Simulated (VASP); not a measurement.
# Co (P6_3/mmc) in VASP: further runs

Runs on Co. Level: PBE. Tasks: single point.

Program: VASP 6.6.1. These are calculated values, not measurements. Logs are shortened: lines on timing, memory, paths and dates and some standing lists are left out, and cuts for length are marked.

## Step 1: The cell of the first run

The structure is hexagonal, space group P6_3/mmc (No. 194). The conventional cell has a = 2.625 Å, b = 2.625 Å, c = 4.245 Å, α = 90.00°, β = 90.00°, γ = 120.00°. Within 3.4 Å of Co (site symmetry -6m2) lie 12 Co at 2.61 to 2.62 Å.

## Step 2: Single point, PBE, collinear spin, ferromagnetic start

The input, INCAR:

```
SYSTEM = Co
PREC = Accurate ; ENCUT = 520
EDIFF = 1E-7 ; ISMEAR = 0
SIGMA = 0.15 ; LREAL = .False.
LASPH = .True. ; NELM = 150
ALGO = Fast ; ISIF = 2
LWAVE = .False. ; LCHARG = .False.
ISPIN = 2 ; MAGMOM = 0.275 0.275
LORBIT = 11 ; NUPDOWN = 0.55
LMAXMIX = 4 ; GGA = PE
NBANDS = 20
```

The input, KPOINTS:

```
Automatic mesh
0
Gamma
  24 24 12
  0 0 0
```

The input, POSCAR:

```
Co
1.0
    2.6247115852      0.0000000000      0.0000000000
   -1.3123557926      2.2730669104      0.0000000000
    0.0000000000      0.0000000000      4.2449521042
Co
2
Direct
    0.6666666667      0.3333333333      0.2500000000
    0.3333333333      0.6666666667      0.7500000000
```

Potentials or basis: VASP PAW PBE potentials, release 64 (Co).

Launch:

```bash
$ cat potpaw_PBE.64/Co/POTCAR > POTCAR
$ mpirun -np 1 vasp_std > vasp.out
```

OUTCAR:

```text
SYSTEM = Co
   PREC = Accurate
   ENCUT = 520
   EDIFF = 1E-7
   ISMEAR = 0
   LREAL = .False.
   LASPH = .True.
   NELM = 150
   ISIF = 2
   ISPIN = 2
   LORBIT = 11
   NUPDOWN = 0.55
   GGA = PE

 ion  position               nearest neighbor table
   1  0.667  0.333  0.250-   2 2.61   2 2.61   2 2.61   2 2.61   2 2.61   2 2.61
   2  0.333  0.667  0.750-   1 2.61   1 2.61   1 2.61   1 2.61   1 2.61   1 2.61

  LATTYP: Found a hexagonal cell.
 ALAT       =     2.6247115852
 C/A-ratio  =     1.6173023079

  Lattice vectors:

 A1 = (   2.6247115852,   0.0000000000,   0.0000000000)
 A2 = (  -1.3123557926,   2.2730669104,   0.0000000000)
 A3 = (   0.0000000000,   0.0000000000,   4.2449521042)

Analysis of symmetry for initial positions (statically):
=====================================================================
 Subroutine PRICEL returns:
 Original cell was already a primitive cell.

 Routine SETGRP: Setting up the symmetry group for a
 hexagonal supercell.

 Subroutine GETGRP returns: Found 24 space group operations
 (whereof 12 operations were pure point group operations)
 out of a pool of 24 trial point group operations.

The static configuration has the point symmetry D_3d.
 The point group associated with its full space group is D_6h.

Analysis of symmetry for dynamics (positions and initial velocities):
=====================================================================
 Subroutine PRICEL returns:
 Original cell was already a primitive cell.

 Routine SETGRP: Setting up the symmetry group for a
 hexagonal supercell.

 Subroutine GETGRP returns: Found 24 space group operations
 (whereof 12 operations were pure point group operations)
 out of a pool of 24 trial point group operations.

The dynamic configuration has the point symmetry D_3d.
 The point group associated with its full space group is D_6h.

Analysis of structural, dynamic, and magnetic symmetry:
=====================================================================
 Subroutine PRICEL returns:
 Original cell was already a primitive cell.

 Routine SETGRP: Setting up the symmetry group for a
 hexagonal supercell.

 Subroutine GETGRP returns: Found 24 space group operations
 (whereof 12 operations were pure point group operations)
 out of a pool of 24 trial point group operations.

The overall configuration has the point symmetry D_3d.
 The point group associated with its full space group is D_6h.

 Subroutine INISYM returns: Found 24 space group operations
 (whereof 12 operations are pure point group operations),
 and found     1 'primitive' translations

----------------------------------------------------------------------------------------

                                     Primitive cell

  volume of cell :      25.3260

  direct lattice vectors                    reciprocal lattice vectors
     2.624711585  0.000000000  0.000000000     0.380994242  0.219967128  0.000000000
    -1.312355793  2.273066910  0.000000000     0.000000000  0.439934256  0.000000000
     0.000000000  0.000000000  4.244952104     0.000000000  0.000000000  0.235573918

  length of vectors
     2.624711585  2.624711585  4.244952104     0.439934256  0.439934256  0.235573918

  position of ions in fractional coordinates (direct lattice)
     0.666666667  0.333333333  0.250000000
     0.333333333  0.666666667  0.750000000

  ion indices of the primitive-cell ions
   primitive index   ion index
                 1           1
                 2           2

----------------------------------------------------------------------------------------

 KPOINTS: Automatic mesh

Automatic generation of k-mesh.
 Grid dimensions read from file:
 generate k-points for:   24   24   12

 Generating k-lattice:

  Cartesian coordinates                     Fractional coordinates (reciprocal lattice)
     0.015874760  0.009165297  0.000000000     0.041666667  0.000000000  0.000000000
     0.000000000  0.018330594  0.000000000     0.000000000  0.041666667  0.000000000
     0.000000000  0.000000000  0.019631160     0.000000000  0.000000000  0.083333333

  Length of vectors
     0.018330594  0.018330594  0.019631160

  Shift w.r.t. Gamma in fractional coordinates (k-lattice)
     0.000000000  0.000000000  0.000000000

 Subroutine IBZKPT returns following result:
 ===========================================

 Found    427 irreducible k-points:

 Following reciprocal coordinates:
            Coordinates               Weight
  0.000000  0.000000  0.000000      1.000000
  0.041667  0.000000  0.000000      6.000000
  0.083333  0.000000  0.000000      6.000000
  0.125000  0.000000  0.000000      6.000000
  0.166667  0.000000  0.000000      6.000000
  0.208333  0.000000  0.000000      6.000000
[... 16 lines left out ...]
  0.416667  0.041667  0.000000     12.000000
  0.458333  0.041667  0.000000     12.000000
 [... further k-points ...]
   k-points           NKPTS =    427   k-points in BZ     NKDIM =    427   number of bands    NBANDS=     20
   number of dos      NEDOS =    301   number of ions     NIONS =      2
   total plane-waves  NPLWV =  12800
   dimension x,y,z NGX =    20 NGY =   20 NGZ =   32
   dimension x,y,z NGXF=    40 NGYF=   40 NGZF=   64
   ions per type =               2
   NGX,Y,Z   is equivalent  to a cutoff of  12.67, 12.67, 12.53 a.u.
   NGXF,Y,Z  is equivalent  to a cutoff of  25.34, 25.34, 25.06 a.u.
 SYSTEM =  Co
   PREC   = accura    normal or accurate (medium, high low for compatibility)
   ISTART =      0    job   : 0-new  1-cont  2-samecut
   ICHARG =      2    charge: 1-file 2-atom 10-const
   ISPIN  =      2    spin polarized calculation?
   LNONCOLLINEAR =      F non collinear calculations
   LSORBIT =      F    spin-orbit coupling
   LASPH  =      T    aspherical Exc in radial PAW
   ENCUT  =  520.0 eV  38.22 Ry    6.18 a.u.   4.88  4.88  7.89*2*pi/ulx,y,z
   NELM   =    150;   NELMIN=  2; NELMDL= -5     # of ELM steps
   EDIFF  = 0.1E-06   stopping-criterion for ELM
   LREAL  =      F    real-space projection
   EDIFFG = 0.1E-05   stopping-criterion for IOM
   NSW    =      0    number of steps for IOM
   IBRION =     -1    ionic relax: 0-MD 1-quasi-New 2-CG
   NFREE  =      0    steps in history (QN), initial steepest desc. (CG)
   ISIF   =      2    stress and relaxation
   ISYM   =      2    0-nonsym 1-usesym 2-fastsym
   POTIM  = 0.5000    time-step for ionic-motion
   TEBEG  =    0.0;   TEEND  =   0.0 temperature during run
   PSTRESS=    0.0 pullay stress
   NELECT =      18.0000    total number of electrons
   NUPDOWN=       0.5500    fix difference up-down
   EMIN   =  10.00;   EMAX   =-10.00  energy-range for DOS
   EFERMI =   0.00;   METHOD = LEGACY
   ISMEAR =     0;   SIGMA  =   0.15  broadening in eV -4-tet -1-fermi 0-gaus
   EFERMI_NEDOS =   21; number of points for ismear=-14 and -15
   IALGO  =     68    algorithm
   IMIX   =      4    mixing-type and parameters
     AMIX     =   0.40;   BMIX     =  1.00
     AMIX_MAG =   1.60;   BMIX_MAG =  1.00
  volume/ion in A,a.u.               =      12.66        85.45
  Fermi-wavevector in a.u.,A,eV,Ry     =   1.460977  2.760847 29.041018  2.134455
  Thomas-Fermi vector in A             =   2.577363
   LORBIT       =     11    0 simple, 1 ext, 2 COOP (PROOUT), +10 PAW based schemes
   GGA     = PE    functional components
   LHFCALC =     F    Hartree Fock is set to
   AEXX    =    0.0000 exact exchange contribution
   IVDW    =     0    specifies the selected vdW correction
   LEPSILON=     F    determine dielectric tensor
   LRPA    =     F    only Hartree local field effects (RPA)
 spin polarized calculation
 RMM-DIIS sequential band-by-band and
 Gauss-broadening in eV      SIGMA  =   0.15
  energy-cutoff  :      520.00
  volume of cell :       25.33
 maximum number of plane-waves:       705
 NGX is ok and might be reduce to    20
   NGX =  9   NGY =  9   NGZ = 15

 number of electron      17.9999985 magnetization       0.5499999

 Free energy of the ion-electron system (eV)
  ---------------------------------------------------
  ext. energy  EPLUGINS =         0.00000000
  ---------------------------------------------------
  free energy    TOTEN  =       -13.13065271 eV

  energy without entropy =      -13.04432488  energy(sigma->0) =      -13.08748880

 E-fermi :   8.1040     XC(G=0): -12.5334

 val. band max:        8.1031864456   @ k =   0.2083   0.1667   0.1667
 cond. band min:       7.9233044985   @ k =   0.1250   0.0833   0.2500
 fundamental gap:     -0.1798819471
 Fermi energy:         7.9228384299

 spin component 1

 k-point     1 :       0.0000    0.0000    0.0000
  band No.  band energies     occupation
      1       0.1959      1.00000
      2       4.1625      1.00000
      3       6.4598      1.00000
      4       6.4984      1.00000
      5       6.4984      1.00000
      6       6.7552      1.00000
[... 12 lines left out ...]
     19      31.6661      0.00000
     20      31.8855      0.00000
[... 507 lines left out ...]
 k-point    24 :       0.4583    0.0417    0.0000
  band No.  band energies     occupation
      1       4.4512      1.00000
      2       4.6869      1.00000
      3       4.8956      1.00000
      4       6.2460      1.00000
      5       6.3365      1.00000
      6       6.4937      1.00000
[... 12 lines left out ...]
     19      28.6012      0.00000
     20      30.1812      0.00000

 [... further k-points ...]

 spin component 2

 k-point     1 :       0.0000    0.0000    0.0000
  band No.  band energies     occupation
      1       0.1676      1.00000
      2       4.3133      1.00000
      3       6.7338      1.00000
      4       6.7693      1.00000
      5       6.7693      1.00000
      6       7.0344      1.00000
[... 12 lines left out ...]
     19      31.6875      0.00000
     20      31.8194      0.00000
[... 507 lines left out ...]
 k-point    24 :       0.4583    0.0417    0.0000
  band No.  band energies     occupation
      1       4.5782      1.00000
      2       4.8860      1.00000
      3       5.1334      1.00000
      4       6.3527      1.00000
      5       6.6513      1.00000
      6       6.7819      1.00000
[... 12 lines left out ...]
     19      28.5521      0.00000
     20      30.2081      0.00000

 [... further k-points ...]
[... 5 lines left out ...]
  --------------------------------------------------------------------------------------
  -------------------------------------------------------------------------------------
  Total       -4.8635675     -4.8635675     -5.0348625      0.0000000      0.0000000     -0.0000000
  in kB     -307.6797602   -307.6797602   -318.5162489      0.0000000      0.0000000     -0.0000000
  external PRESSURE =    -311.2919231 kB  Pullay stress =       0.0000000 kB

 VOLUME and BASIS-vectors are now :
 -----------------------------------------------------------------------------
  energy-cutoff  :      520.00
  volume of cell :       25.33
      direct lattice vectors                 reciprocal lattice vectors
     2.624711585  0.000000000  0.000000000     0.380994242  0.219967128  0.000000000
    -1.312355793  2.273066910  0.000000000     0.000000000  0.439934256  0.000000000
     0.000000000  0.000000000  4.244952104     0.000000000  0.000000000  0.235573918

 POSITION                                       TOTAL-FORCE (eV/Angst)
 -----------------------------------------------------------------------------------
      1.31236      0.75769      1.06124        -0.000000      0.000000      0.000000
     -0.00000      1.51538      3.18371         0.000000     -0.000000      0.000000
 -----------------------------------------------------------------------------------
    total drift:                               -0.000000      0.000000     -0.000000

  FREE ENERGIE OF THE ION-ELECTRON SYSTEM (eV)
  ---------------------------------------------------
  free  energy   TOTEN  =       -13.1306527108 eV

  energy  without entropy=      -13.0443248842  energy(sigma->0) =      -13.08748880

 total charge

# of ion       s       p       d       tot
------------------------------------------
    1        0.421   0.390   7.209   8.019
    2        0.421   0.390   7.209   8.019
--------------------------------------------------
tot          0.841   0.780  14.417  16.039

 magnetization (x)

# of ion       s       p       d       tot
------------------------------------------
    1       -0.004  -0.013   0.305   0.289
    2       -0.004  -0.013   0.305   0.289
--------------------------------------------------
tot         -0.009  -0.025   0.611   0.577
```

Wall time 3.1 min (1 thread of Intel Xeon 6975P-C (Granite Rapids), shared host); peak memory 0.38 GiB.

What came out:

| Item | Value |
| --- | --- |
| Free energy | -13.1307 eV |
| Pressure | -31.1 GPa |
| Net moment | 0.55 μB per cell |
| Site moments | Co +0.29 μB |
| Valence electrons inside the program's atomic spheres | Co 8.02 |

Caveat: the total moment is fixed, so each spin has its own Fermi level.

## Step 3: Single point, PBE

This run uses another cell than the first one, of 10.85 Å³/atom, 0.857 times its volume.

The input, INCAR:

```
ALGO = Fast
EDIFF = 1E-7
ENCUT = 520
GGA = PE
ISIF = 2
ISMEAR = 0
LASPH = True
LCHARG = False
LREAL = False
LWAVE = False
NBANDS = 16
NELM = 60
PREC = Accurate
SIGMA = 0.15
```

The input, KPOINTS:

```
k-points
0
Gamma
  24 24 12
```

The input, POSCAR:

```
Co
1.0
    2.4932834166      0.0000000000      0.0000000000
   -1.2466417083      2.1592467776      0.0000000000
    0.0000000000      0.0000000000      4.0323930238
Co
2
Direct
    0.6666666667      0.3333333333      0.2500000000
    0.3333333333      0.6666666667      0.7500000000
```

Potentials or basis: VASP PAW PBE potentials, release 64 (Co).

Launch:

```bash
$ cat potpaw_PBE.64/Co/POTCAR > POTCAR
$ mpirun -np 1 vasp_std > vasp.out
```

OUTCAR:

```text
EDIFF = 1E-7
   ENCUT = 520
   GGA = PE
   ISIF = 2
   ISMEAR = 0
   LASPH = True
   LREAL = False
   NELM = 60
   PREC = Accurate

 ion  position               nearest neighbor table
   1  0.667  0.333  0.250-   2 2.48   2 2.48   2 2.48   2 2.48   2 2.48   2 2.48
   2  0.333  0.667  0.750-   1 2.48   1 2.48   1 2.48   1 2.48   1 2.48   1 2.48

  LATTYP: Found a hexagonal cell.
 ALAT       =     2.4932834166
 C/A-ratio  =     1.6173023079

  Lattice vectors:

 A1 = (   2.4932834166,   0.0000000000,   0.0000000000)
 A2 = (  -1.2466417083,   2.1592467776,   0.0000000000)
 A3 = (   0.0000000000,   0.0000000000,   4.0323930238)

Analysis of symmetry for initial positions (statically):
=====================================================================
 Subroutine PRICEL returns:
 Original cell was already a primitive cell.

 Routine SETGRP: Setting up the symmetry group for a
 hexagonal supercell.

 Subroutine GETGRP returns: Found 24 space group operations
[... 160 lines left out ...]

 Free energy of the ion-electron system (eV)
  ---------------------------------------------------
  ext. energy  EPLUGINS =         0.00000000
  ---------------------------------------------------
  free energy    TOTEN  =       -13.62836779 eV

  energy without entropy =      -13.55920451  energy(sigma->0) =      -13.59378615

 E-fermi :  10.1516     XC(G=0): -13.4181

 val. band max:       10.1515357151   @ k =   0.0833   0.0833   0.5000
 cond. band min:      10.1517191636   @ k =   0.1250  -0.0000   0.3333
 fundamental gap:      0.0001834485
 Fermi energy:        10.1515547159

 k-point     1 :       0.0000    0.0000    0.0000
  band No.  band energies     occupation
      1       1.3314      2.00000
      2       5.5518      2.00000
      3       8.3547      2.00000
      4       8.3975      2.00000
      5       8.3975      2.00000
      6       8.7314      2.00000
[... 433 lines left out ...]
      3       6.3597      2.00000
      4       8.0077      2.00000
      5       8.2188      2.00000
      6       8.4007      2.00000
[... 8 lines left out ...]
     15      23.3347      0.00000
     16      24.3171      0.00000

 [... further k-points ...]
[... 5 lines left out ...]
  --------------------------------------------------------------------------------------
  -------------------------------------------------------------------------------------
  Total       -1.5217932     -1.5217932     -1.6578914     -0.0000000      0.0000000      0.0000000
  in kB     -112.3128491   -112.3128491   -122.3572972     -0.0000000      0.0000000      0.0000000
  external PRESSURE =    -115.6609985 kB  Pullay stress =       0.0000000 kB

 VOLUME and BASIS-vectors are now :
 -----------------------------------------------------------------------------
  energy-cutoff  :      520.00
  volume of cell :       21.71
      direct lattice vectors                 reciprocal lattice vectors
     2.493283417  0.000000000  0.000000000     0.401077548  0.231562230  0.000000000
    -1.246641708  2.159246778  0.000000000     0.000000000  0.463124461  0.000000000
     0.000000000  0.000000000  4.032393024     0.000000000  0.000000000  0.247991700

 POSITION                                       TOTAL-FORCE (eV/Angst)
 -----------------------------------------------------------------------------------
      1.24664      0.71975      1.00810        -0.000000      0.000000      0.000000
     -0.00000      1.43950      3.02429         0.000000      0.000000      0.000000
 -----------------------------------------------------------------------------------
    total drift:                                0.000000     -0.000000     -0.000000

  FREE ENERGIE OF THE ION-ELECTRON SYSTEM (eV)
  ---------------------------------------------------
  free  energy   TOTEN  =       -13.6283677907 eV

  energy  without entropy=      -13.5592045100  energy(sigma->0) =      -13.59378615
```

OSZICAR:

```text
N       E                     dE             d eps       ncg     rms          rms(c)
DAV:   1     0.744828440653E+02    0.74483E+02   -0.84402E+03 14056   0.153E+03
DAV:   2    -0.140568236882E+02   -0.88540E+02   -0.81299E+02 13760   0.238E+02
DAV:   3    -0.162043145896E+02   -0.21475E+01   -0.20968E+01 17000   0.510E+01
DAV:   4    -0.162390591062E+02   -0.34745E-01   -0.34735E-01 19200   0.495E+00
DAV:   5    -0.162393286342E+02   -0.26953E-03   -0.26952E-03 17232   0.421E-01    0.142E+01
RMM:   6    -0.141393954316E+02    0.20999E+01   -0.12366E+01 15300   0.474E+01    0.620E+00
RMM:   7    -0.136746458795E+02    0.46475E+00   -0.17519E+00 14981   0.195E+01    0.208E+00
RMM:   8    -0.136334455120E+02    0.41200E-01   -0.49207E-02 17312   0.193E+00    0.432E-01
RMM:   9    -0.136286503739E+02    0.47951E-02   -0.90252E-03 16845   0.137E+00    0.193E-01
RMM:  10    -0.136283700337E+02    0.28034E-03   -0.33680E-03 18443   0.440E-01    0.952E-02
RMM:  11    -0.136283765220E+02   -0.64883E-05   -0.79939E-04 18090   0.282E-01    0.558E-02
RMM:  12    -0.136283834608E+02   -0.69388E-05   -0.20993E-04 19346   0.922E-02    0.365E-02
RMM:  13    -0.136283651431E+02    0.18318E-04   -0.49154E-05 15728   0.775E-02    0.557E-03
RMM:  14    -0.136283676357E+02   -0.24926E-05   -0.20551E-05 18905   0.268E-02    0.271E-03
RMM:  15    -0.136283677972E+02   -0.16149E-06   -0.24267E-06 17848   0.101E-02    0.191E-03
RMM:  16    -0.136283677907E+02    0.64842E-08   -0.33754E-07 10300   0.532E-03
   1 F= -.13628368E+02 E0= -.13593786E+02  d E =-.691633E-01
```

Wall time 92 s (1 thread of Intel Xeon Platinum 8559C (Emerald Rapids), shared host); peak memory 0.23 GiB.

What came out:

| Quantity | Value |
| --- | --- |
| Free energy | -13.6284 eV |
| Pressure | -11.6 GPa |
| Band gap on the k mesh | zero (band 9 reaches 10.48 eV, above the bottom of band 10 at 9.07 eV) |

Stress tensor (GPa, compression positive):
```
-11.23   0.00   0.00
  0.00 -11.23   0.00
  0.00   0.00 -12.24
```

Levels at points of the mesh, in eV from the Fermi level:
```csv
k point,band 6,band 7,band 8,band 9,band 10,band 11,band 12,band 13
"(0.00, 0.00, 0.00)",-1.42,-1.42,-1.06,-1.06,-0.02,0.09,0.09,6.87
"(0.50, 0.00, 0.00)",-1.75,-1.39,0.24,0.33,0.39,1.89,3.81,9.94
"(0.00, 0.00, 0.50)",-1.82,-1.82,-1.82,-0.23,-0.23,-0.23,-0.23,15.27
"(0.50, 0.00, 0.50)",-0.93,-0.32,-0.32,0.33,0.33,1.88,1.88,7.73
```

Caveat: the run has no spin polarisation.

(Part 1 of 2 ends here.)
